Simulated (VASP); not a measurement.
# Ti in VASP: further runs, part 2 of 2

VASP 6.6.1. The steps go on from the part before.

## Step 3: Single point, PBE (x and y stretched by +1.5 %, z held)

The input, INCAR:

```
SYSTEM = Ti
ALGO = Normal
EDIFF = 1E-6
ENCUT = 520
GGA = PE
ISIF = 2
ISMEAR = -1
LASPH = .TRUE.
LCHARG = .FALSE.
LREAL = .FALSE.
LWAVE = .FALSE.
NBANDS = 12
NELM = 80
PREC = Accurate
SIGMA = 0.05
```

The input, KPOINTS:

```
k-points
0
G
  15 15 15
  0 0 0
```

The input, POSCAR:

```
Ti
1.0
    2.6800673601      0.0000000000      0.0000000000
    0.0000000000      2.6800673601      0.0000000000
    0.0000000000      0.0000000000      2.6404604533
Ti
1
Direct
    0.0000000000      0.0000000000      0.0000000000
```

Potentials or basis: VASP PAW PBE potentials, release 64 (Ti_sv).

The run is started by

```
> cat potpaw_PBE.64/Ti_sv/POTCAR > POTCAR
> mpirun -np 1 vasp_std > vasp.out
```

OUTCAR:

```text
SYSTEM = Ti
   EDIFF = 1E-6
   ENCUT = 520
   GGA = PE
   ISIF = 2
   ISMEAR = -1
   LASPH = .TRUE.
   LREAL = .FALSE.
   NELM = 80
   PREC = Accurate

 ion  position               nearest neighbor table
   1  0.000  0.000  0.000-

  LATTYP: Found a simple tetragonal cell.
 ALAT       =     2.6800673601
 C/A-ratio  =     0.9852216749

  Lattice vectors:

 A1 = (   2.6800673601,   0.0000000000,   0.0000000000)
 A2 = (   0.0000000000,   2.6800673601,   0.0000000000)
 A3 = (   0.0000000000,   0.0000000000,   2.6404604533)

Analysis of symmetry for initial positions (statically):
=====================================================================
 Subroutine PRICEL returns:
 Original cell was already a primitive cell.

 Routine SETGRP: Setting up the symmetry group for a
 simple tetragonal supercell.

 Subroutine GETGRP returns: Found 16 space group operations
 (whereof 16 operations were pure point group operations)
 out of a pool of 16 trial point group operations.

The static configuration has the point symmetry D_4h.

Analysis of symmetry for dynamics (positions and initial velocities):
[... 169 lines left out ...]
      4     -25.1612      2.00000
      5       1.5955      2.00000
      6       6.0034      2.00000
      7       6.0215      2.00000
      8      10.9591      0.00000
      9      11.0383      0.00000
     10      11.0383      0.00000
     11      22.3984      0.00000
     12      22.3984      0.00000
[... 331 lines left out ...]
 k-point    24 :       0.3333    0.2000    0.0000
  band No.  band energies     occupation
      1     -49.2548      2.00000
      2     -25.7508      2.00000
      3     -25.4182      2.00000
      4     -25.0906      2.00000
      5       4.5864      2.00000
      6       6.6913      1.99995
      7       7.6372      0.00051
      8       9.3962      0.00000
      9       9.8304      0.00000
     10      10.5828      0.00000
     11      15.8832      0.00000
     12      20.6555      0.00000

 [... further k-points ...]

------------------------ aborting loop because EDIFF is reached ----------------------------------------

  FORCE on cell =-STRESS in cart. coord.  units (eV):
  Direction    XX          YY          ZZ          XY          YZ          ZX
  --------------------------------------------------------------------------------------
  -------------------------------------------------------------------------------------
  Total       -0.2603843     -0.2603843     -0.2989627      0.0000000      0.0000000      0.0000000
  in kB      -21.9965351    -21.9965351    -25.2555314      0.0000000      0.0000000      0.0000000
  external PRESSURE =     -23.0828672 kB  Pullay stress =       0.0000000 kB

 VOLUME and BASIS-vectors are now :
 -----------------------------------------------------------------------------
  energy-cutoff  :      520.00
  volume of cell :       18.97
      direct lattice vectors                 reciprocal lattice vectors
     2.680067360  0.000000000  0.000000000     0.373124950  0.000000000  0.000000000
     0.000000000  2.680067360  0.000000000     0.000000000  0.373124950  0.000000000
     0.000000000  0.000000000  2.640460453     0.000000000  0.000000000  0.378721824

 POSITION                                       TOTAL-FORCE (eV/Angst)
 -----------------------------------------------------------------------------------
      0.00000      0.00000      0.00000         0.000000      0.000000      0.000000
 -----------------------------------------------------------------------------------
    total drift:                                0.000000      0.000000      0.000000

  FREE ENERGIE OF THE ION-ELECTRON SYSTEM (eV)
  ---------------------------------------------------
  free  energy   TOTEN  =        -7.0041315295 eV

  energy  without entropy=       -6.9836015175  energy(sigma->0) =       -6.99386652
```

stdout:

```text
POSCAR found type information on POSCAR Ti
 POSCAR found :  1 types and       1 ions
 scaLAPACK will be used
 LDA part: xc-table for (Slater+PW92), standard interpolation
 POSCAR, INCAR and KPOINTS ok, starting setup
 FFT: planning ... GRIDC
 FFT: planning ... GRID_SOFT
 FFT: planning ... GRID
 WAVECAR not read
 entering main loop
```

Wall time 54 s (1 thread of Intel Xeon 8259CL, shared host); peak memory 0.17 GiB.

Results:

```
Free energy            : -7.0041 eV
Pressure               : -2.3 GPa
Band gap on the k mesh : zero (bands 6 and 7 overlap by 1.82 eV)
```

Stress tensor (GPa, compression positive):
```
-2.20  0.00  0.00
 0.00 -2.20  0.00
 0.00  0.00 -2.53
```

Caveat: the cell differs from its parent crystal (x and y stretched by +1.5 %, z held).

## Step 4: Single point, PBE (xy shear strain of +4 %)

The input, INCAR:

```
SYSTEM = Ti
PREC     = Accurate       ! precision mode
ENCUT    = 520            ! plane-wave cutoff, eV
EDIFF    = 1E-7           ! SCF threshold, eV
ISMEAR   = -1             ! smearing method
SIGMA    = 0.05           ! smearing width, eV
LREAL    = .FALSE.        ! projectors in reciprocal space
LASPH    = .TRUE.         ! aspherical terms in the spheres
NELM     = 60             ! most SCF steps
ALGO     = Normal         ! electronic algorithm
ISIF     = 2              ! what is computed and relaxed
LWAVE    = .FALSE.        ! write WAVECAR
LCHARG   = .TRUE.         ! write CHGCAR
GGA      = PE             ! functional
LELF     = .TRUE.         ! ELF
LVHAR    = .TRUE.       
NBANDS   = 12             ! bands
```

The input, KPOINTS:

```
regular mesh
0
G
  15 15 15
  0 0 0
```

The input, POSCAR:

```
Ti
1.0
    2.6404604533      0.0528092091      0.0000000000
    0.0528092091      2.6404604533      0.0000000000
    0.0000000000      0.0000000000      2.6404604533
Ti
1
Direct
    0.0000000000      0.0000000000      0.0000000000
```

The run is started by

```
> cat potpaw_PBE.64/Ti_sv/POTCAR > POTCAR
> mpirun -np 1 vasp_std > vasp.out
```

It took 2 min on 1 thread of Intel Xeon 8259CL, shared host; peak memory 0.21 GiB.

It converged, with:

```yaml
Free_energy: -7.0135 eV
Pressure: -0.1 GPa
Band_gap_on_the_k_mesh: zero (bands 6 and 7 overlap by 1.90 eV)
```

Stress tensor (GPa, compression positive):
```
-0.17  2.36  0.00
 2.36 -0.17  0.00
 0.00  0.00 -0.04
```

Levels at points of the mesh, in eV from the Fermi level:
| k point | band 2 | band 3 | band 4 | band 5 | band 6 | band 7 | band 8 | band 9 | band 10 | band 11 |
| --- | --- | --- | --- | --- | --- | --- | --- | --- | --- | --- |
| (0.00, 0.00, 0.00) | -32.36 | -32.34 | -32.32 | -5.69 | -1.26 | -1.25 | 3.90 | 3.90 | 3.95 | 15.51 |

Caveat: the cell differs from its parent crystal (xy shear strain of +4 %).

## Step 5: Single point, PBE+U

This run uses another cell than the first one, of 18.97 Å³/atom.

The input, INCAR:

```
PREC = Accurate
ENCUT = 520
EDIFF = 1E-7
ISMEAR = -1
SIGMA = 0.05
LREAL = F
LASPH = T
NELM = 150
ALGO = Normal
ISIF = 2
LWAVE = F
LCHARG = F
LMAXMIX = 4
LDAU = T
LDAUTYPE = 2
LDAUL = 2
LDAUU = 8
LDAUJ = 0
LDAUPRINT = 1
GGA = PE
NBANDS = 12
```

The input, KPOINTS:

```
regular mesh
0
Gamma
  15 15 15
```

The input, POSCAR:

```
Ti
1.0
    2.6800673601      0.0000000000      0.0000000000
    0.0000000000      2.6800673601      0.0000000000
    0.0000000000      0.0000000000      2.6404604533
Ti
1
Direct
    0.0000000000      0.0000000000      0.0000000000
```

The run is started by

```
> cat potpaw_PBE.64/Ti_sv/POTCAR > POTCAR
> mpirun -np 1 vasp_std > vasp.out
```

Run time: 3.2 min. Hardware: 1 thread of Intel Xeon 8259CL, shared host; peak memory 0.18 GiB.

It converged, with:

```
Free energy            : -1.2315 eV
Pressure               : 17.7 GPa
Band gap on the k mesh : zero (bands 6 and 7 overlap by 2.29 eV)
```

Stress tensor (GPa, compression positive):
```
16.89  0.00  0.00
 0.00 16.89  0.00
 0.00  0.00 19.22
```

Levels at points of the mesh, in eV from the Fermi level:
```
           k point  band 4  band 5  band 6  band 7  band 8  band 9
(0.00, 0.00, 0.00)  -33.84   -6.44   -1.64   -1.20    5.50    5.69
```

Eigenvalues of the final occupation matrices:
| site | spin | trace | eigenvalues |
| --- | --- | --- | --- |
| site 1 d | 1 | 0.90 | 0.07 0.07 0.07 0.30 0.38 |
| site 1 d | 2 | 0.90 | 0.07 0.07 0.07 0.30 0.38 |

Caveat: the cell stands under pressure; U without spin polarisation on a metal has little footing; the U is typed as a test and isn't derived for this compound.

## Step 6: Overview

| level | U | cell | gap on the mesh (eV) | pressure (GPa) |
| --- | --- | --- | --- | --- |
| PBE | - | a = 2.640 Å, 1 atom | none | -0.1 |
| PBE | - | a = 2.680, b = 2.680, c = 2.640 Å, 1 atom | none | -2.3 |
| PBE | - | a = 2.641 Å, angles 90.0, 90.0, 87.7°, 1 atom | none | -0.1 |
| PBE+U | Ti d U = 8.0 eV | a = 2.680, b = 2.680, c = 2.640 Å, 1 atom | none | 17.7 |

Alike in all rows: task single point; potentials or basis VASP PAW PBE potentials, release 64 (Ti_sv); no spin polarisation; k mesh 15 × 15 × 15; cutoff (eV) 520; smearing fermi-dirac 0.05 eV.

Caveats: the cell stands under pressure (at least some runs); U without spin polarisation on a metal has little footing (at least some runs); the U is typed as a test and isn't derived for this compound (at least some runs).

Absolute energies hang on the potentials; compare differences alone.
